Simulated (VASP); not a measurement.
Here is a VASP 6.6.1 calculation.

File INCAR:

```
SYSTEM = Ba
ALGO     = Normal         ! electronic algorithm
EDIFF    = 1E-7           ! SCF threshold, eV
ENCUT    = 520            ! plane-wave cutoff, eV
GGA      = PE             ! functional
ISIF     = 2              ! what is computed and relaxed
ISMEAR   = -1             ! smearing method
LASPH    = .True.         ! aspherical terms in the spheres
LCHARG   = .True.         ! write CHGCAR
LELF     = .True.         ! ELF
LREAL    = .False.        ! projectors in reciprocal space
LVHAR    = .True.       
LWAVE    = .False.        ! write WAVECAR
NBANDS   = 17             ! bands
NELM     = 60             ! most SCF steps
PREC     = Accurate       ! precision mode
SIGMA    = 0.05           ! smearing width, eV
```

Contents of KPOINTS:

```
k-points
0
Gamma
  7 7 4
  0 0 0
```

The input POSCAR:

```
Ba
1.0
    3.6390393309     -2.5500251891      0.0000000000
    3.6390393309      2.5500251891      0.0000000000
    0.0000000000      0.0000000000      7.2846618880
Ba
2
Direct
    0.2532260300      0.7467739700      0.7500000000
    0.7467739700      0.2532260300      0.2500000000
```

Potentials or basis: VASP PAW PBE potentials, release 64 (Ba_sv).

Launch:

```console
$ cat potpaw_PBE.64/Ba_sv/POTCAR > POTCAR
$ mpirun -np 1 vasp_std > vasp.out
```

Problem. What does it give for the pressure?

Solution. -0.5 GPa.

Problem. What does it give for the largest force?

Solution. 0.022 eV/Å.

Problem. Predict the band gap on the k mesh.

Solution. Zero (bands 10 and 11 overlap by 0.77 eV).

Stress tensor (GPa, compression positive):
```
-0.43  0.00  0.00
 0.00 -0.43  0.00
 0.00  0.00 -0.51
```

Caveat: spin-orbit coupling is left out, which moves the levels of the heavy elements.

Run time: the PBE single point behind this (2 atoms in its input) took 68 s of wall time on one MPI rank of AMD EPYC 9R45 (Zen 5). The host was shared with other jobs.
